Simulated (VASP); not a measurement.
Au, 1 atom in the cell. Symmetry: Fm-3m, No. 225, cubic system. The conventional cell has a = 4.157 Å, b = 4.157 Å, c = 4.157 Å, α = 90.00°, β = 90.00°, γ = 90.00°. Au (site symmetry m-3m) has 12 Au at 2.94 Å within 3.9 Å. 

```yaml
Program: VASP 6.6.1
Task: single point
Functional: PBE
Potentials_or_basis: VASP PAW PBE potentials, release 64 (Au)
Cutoff: 500 eV
k_mesh: 13 × 13 × 13
Occupations: fermi-dirac, width 0.1 eV
Spin: no spin polarisation
Dipole_correction: no
Further_INCAR_settings: ALGO = Normal; EDIFF = 1e-06; NBANDS = 12
```

Potentials or basis: VASP PAW PBE potentials, release 64 (Au).

Command:

```bash
$ cat potpaw_PBE.64/Au/POTCAR > POTCAR
$ mpirun -np 1 vasp_std > vasp.out
```

Hardware: 1 thread of Intel Xeon 8481C (shared host).

Task: How long does it take, and how much memory?

Result: It took 12 s on 1 thread of Intel Xeon 8481C (shared host), peak memory 0.15 GiB. Counts: scf iterations 11, k points 84.
